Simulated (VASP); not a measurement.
Wanted: the native input for a VASP 6.6.1 run.

```yaml
Task: single point
Functional: HSE06
Potentials_or_basis: VASP PAW PBE potentials, release 64 (Br, K_sv)
Cutoff: 400 eV
k_mesh: 1 × 1 × 1
Occupations: fermi-dirac, width 0.05 eV
Spin: no spin polarisation
Dipole_correction: no
Grid_for_exact_exchange_PRECFOCK: Fast
Further_INCAR_settings: LREAL = Auto; ALGO = Normal; EDIFF = 1e-06; NBANDS = 294
Share_of_exact_exchange: 0.25
Screening_parameter: 0.2079 1/Å
```

Crystal: KBr.

```xyz
64
Lattice="12.4581 0.0000 0.0000 0.0000 12.4581 0.0000 0.0000 0.0000 12.4581" Properties=species:S:1:pos:R:3 pbc="T T T"
Br    3.1162   12.4407   12.3741
Br    3.2395    0.2079    6.2630
Br    3.1870    6.4287   12.2821
Br    3.1297    6.4744    6.1536
Br    9.1835   12.3891   12.4531
Br    9.4439    0.2412    6.3078
Br    9.1254    6.1200   12.4233
Br    9.4638    6.3451    6.3675
Br    0.0802    2.9106    0.1121
Br   12.4210    3.2635    6.1613
Br   12.2138    9.4575   12.2413
Br   12.4492    9.3077    6.1499
Br    6.0433    3.0066    0.2245
Br    6.6190    2.9879    6.1507
Br    5.9961    9.3331    0.1440
Br    6.3414    9.5283    6.3161
Br    0.1515    0.0601    3.1070
Br   12.3576    0.0156    9.7201
Br   12.2224    6.3902    2.9286
Br    0.1687    6.3485    9.0719
Br    6.1835   12.4115    3.1795
Br    6.2402    0.1112    9.3954
Br    6.2829    6.3124    3.2365
Br    6.4258    6.2400    9.1659
Br    3.0991    2.9610    3.0742
Br    3.0930    3.1332    9.4033
Br    3.2316    9.3319    3.4020
Br    3.3302    9.3402    9.1508
Br    9.3336    2.8627    2.8351
Br    9.0583    3.1042    9.1884
Br    9.2810    9.3014    3.1530
Br    9.4354    9.3461    9.4381
K     0.1690   12.2295    0.0038
K    12.3443   12.3841    6.4852
K    12.3464    6.5712    0.1220
K     0.2483    6.6542    5.9647
K     6.1412    0.1913   12.4202
K     6.3083   12.3870    6.1496
K     6.3025    6.2927    0.1665
K     6.3525    6.2825    6.2589
K     3.0587    3.0544    0.1160
K     3.2200    2.9389    6.5092
K     3.0759    9.2195   12.2352
K     2.9132    9.3574    6.3732
K     9.2312    2.9302    0.0869
K     9.5998    3.0878    6.3292
K     9.0782    9.4601    0.0430
K     9.2520    9.2313    6.4046
K     3.1049    0.0232    3.3250
K     2.9932   12.4140    9.2592
K     3.3364    6.0781    3.1404
K     3.0453    6.4209    9.4230
K     9.2421   12.4134    2.8944
K     9.3085   12.3241    9.2693
K     9.4439    6.4137    2.9758
K     9.1552    6.3332    9.3222
K    12.3427    3.1986    2.8943
K    12.1541    3.0909    9.6624
K    12.3409    9.5865    3.2453
K    12.4151    9.2397    9.2296
K     6.1993    3.3029    2.9114
K     6.3183    3.1450    9.5984
K     6.0245    9.3567    3.2781
K     6.2220    9.4568    9.4977
```

One way to write it, as run:

POSCAR

```
KBr
1.0
   12.4581000000      0.0000000000      0.0000000000
    0.0000000000     12.4581000000      0.0000000000
    0.0000000000      0.0000000000     12.4581000000
Br K
32 32
Direct
    0.2501340000      0.9986070000      0.9932550000
    0.2600320000      0.0166880000      0.5027280000
    0.2558170000      0.5160270000      0.9858710000
    0.2512220000      0.5196980000      0.4939410000
    0.7371470000      0.9944610000      0.9995960000
    0.7580490000      0.0193570000      0.5063250000
    0.7324840000      0.4912480000      0.9972060000
    0.7596470000      0.5093120000      0.5111110000
    0.0064360000      0.2336300000      0.0090020000
    0.9970190000      0.2619590000      0.4945650000
    0.9803930000      0.7591440000      0.9825940000
    0.9992820000      0.7471190000      0.4936450000
    0.4850940000      0.2413350000      0.0180200000
    0.5312980000      0.2398370000      0.4937090000
    0.4813020000      0.7491570000      0.0115550000
    0.5090220000      0.7648250000      0.5069880000
    0.0121590000      0.0048210000      0.2493960000
    0.9919340000      0.0012520000      0.7802240000
    0.9810840000      0.5129370000      0.2350740000
    0.0135410000      0.5095860000      0.7281940000
    0.4963460000      0.9962610000      0.2552120000
    0.5008970000      0.0089230000      0.7541580000
    0.5043230000      0.5066940000      0.2597890000
    0.5157910000      0.5008790000      0.7357350000
    0.2487620000      0.2376790000      0.2467620000
    0.2482690000      0.2514980000      0.7547930000
    0.2594010000      0.7490630000      0.2730790000
    0.2673140000      0.7497280000      0.7345270000
    0.7491970000      0.2297860000      0.2275730000
    0.7271000000      0.2491740000      0.7375470000
    0.7449770000      0.7466110000      0.2530910000
    0.7573740000      0.7502030000      0.7575880000
    0.0135660000      0.9816530000      0.0003040000
    0.9908680000      0.9940580000      0.5205630000
    0.9910350000      0.5274650000      0.0097930000
    0.0199270000      0.5341240000      0.4787810000
    0.4929480000      0.0153530000      0.9969550000
    0.5063590000      0.9942960000      0.4936250000
    0.5058980000      0.5051060000      0.0133610000
    0.5099110000      0.5042870000      0.5023930000
    0.2455150000      0.2451750000      0.0093100000
    0.2584660000      0.2359030000      0.5224910000
    0.2468980000      0.7400410000      0.9821070000
    0.2338370000      0.7511060000      0.5115710000
    0.7409790000      0.2352040000      0.0069750000
    0.7705700000      0.2478550000      0.5080390000
    0.7286990000      0.7593570000      0.0034500000
    0.7426520000      0.7409850000      0.5140920000
    0.2492260000      0.0018620000      0.2668910000
    0.2402590000      0.9964630000      0.7432300000
    0.2678090000      0.4878860000      0.2520780000
    0.2444420000      0.5153980000      0.7563750000
    0.7418560000      0.9964100000      0.2323340000
    0.7471820000      0.9892440000      0.7440350000
    0.7580570000      0.5148220000      0.2388670000
    0.7348810000      0.5083570000      0.7482880000
    0.9907400000      0.2567480000      0.2323240000
    0.9755970000      0.2481030000      0.7755930000
    0.9905900000      0.7694970000      0.2605000000
    0.9965460000      0.7416610000      0.7408500000
    0.4976160000      0.2651230000      0.2336920000
    0.5071680000      0.2524460000      0.7704560000
    0.4835800000      0.7510570000      0.2631280000
    0.4994380000      0.7590880000      0.7623740000
```

INCAR.step1

```
SYSTEM = KBr
  PREC = Accurate
  ENCUT = 400
  EDIFF = 1E-5
  ISMEAR = -1
  SIGMA = 0.05
  LREAL = Auto
  LASPH = .True.
  NELM = 120
  ALGO = Normal
  ISIF = 2
  LWAVE = .True.
  NBANDS = 294
  GGA = PE
  GGA_COMPAT = .False.
  LUSENCCL = .False.
```

INCAR.step2

```
SYSTEM = KBr
  PREC = Accurate
  ENCUT = 400
  EDIFF = 1E-6
  ISMEAR = -1
  SIGMA = 0.05
  LREAL = Auto
  LASPH = .True.
  NELM = 120
  ALGO = Normal
  ISIF = 2
  LWAVE = .False.
  LCHARG = .True.
  GGA = PE
  LHFCALC = .True.
  HFSCREEN = 0.2079
  PRECFOCK = Fast
  LELF = .True.
  LVHAR = .True.
  NBANDS = 294
  ISTART = 1
  GGA_COMPAT = .False.
  LUSENCCL = .False.
```

KPOINTS

```
regular mesh
0
Gamma
  1 1 1
  0 0 0
```

Potentials or basis: VASP PAW PBE potentials, release 64 (Br, K_sv).

Run with:

```sh
$ cat potpaw_PBE.64/Br/POTCAR potpaw_PBE.64/K_sv/POTCAR > POTCAR
$ cp INCAR.step1 INCAR
$ mpirun -np 1 vasp_gam > vasp.out
$ cp INCAR.step2 INCAR
$ mpirun -np 1 vasp_gam > vasp.out
```

Results of the run:

| Property | Result |
| --- | --- |
| Pressure | 6.4 GPa |
| Largest force | 2.180 eV/Å |
| Band gap on the k mesh | 5.75 eV |

Caveat: the k points lie up to 0.50 Å⁻¹ apart; the PAW data sets were made with another functional, which shifts forces and pressure a little.

Run time: 15 min on 1 × NVIDIA H100 80GB with 1 thread of AMD EPYC 7R13 Processor (Zen 3), with other jobs on the host, peak memory 1.7 GiB.
